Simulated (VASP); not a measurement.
A run of VASP 6.6.1 is set up as follows.

Contents of INCAR:

```
PREC     = Accurate       # precision mode
ENCUT    = 520            # plane-wave cutoff, eV
EDIFF    = 1E-6           # SCF threshold, eV
ISMEAR   = 0              # smearing method
SIGMA    = 0.1            # smearing width, eV
LREAL    = False          # projectors in reciprocal space
LASPH    = True           # aspherical terms in the spheres
NELM     = 100            # most SCF steps
ALGO     = Normal         # electronic algorithm
ISIF     = 2              # what is computed and relaxed
LWAVE    = False          # write WAVECAR
LCHARG   = False          # write CHGCAR
LDIPOL   = True         
IDIPOL   = 3            
DIPOL    = 0.5 0.5 0.500
GGA      = PE             # functional
IVDW     = 12             # dispersion correction
NBANDS   = 20             # bands
```

The input KPOINTS:

```
Automatic mesh
0
Gamma
  6 6 1
```

Contents of POSCAR:

```
S
1.0
    3.3172050000      0.0000000000      0.0000000000
   -1.6586020600      2.8727841200      0.0000000000
    0.0000000000      0.0000000000     20.0000000000
S
4
Direct
    0.6666666700      0.3333333300      0.4257500000
    0.3333333300      0.6666666700      0.3695819300
    0.0000000000      0.0000000000      0.5742500000
    0.3333333300      0.6666666700      0.6304180700
```

Potentials or basis: VASP PAW PBE potentials, release 64 (S).

Run with:

```bash
$ cat potpaw_PBE.64/S/POTCAR > POTCAR
$ mpirun -np 1 vasp_std > vasp.out
```

Task: Estimate the dispersion energy per atom.

Result: -0.241 eV.

Task: Estimate the band gap on the k mesh.

Result: Zero (bands 12 and 13 overlap by 0.43 eV).

Forces in eV/Å, atoms in the order of the input:
```
S    0.000  0.000  1.135
S    0.000  0.000 -1.022
S    0.000  0.000 -1.135
S    0.000  0.000  1.022
```

Caveat: the k points lie up to 0.36 Å⁻¹ apart.

The PBE+D3(BJ) single point behind this (4 atoms in its input) took 39 s on one MPI rank of Intel Xeon Platinum 8259CL (Skylake/Cascade Lake). The host was shared with other jobs.
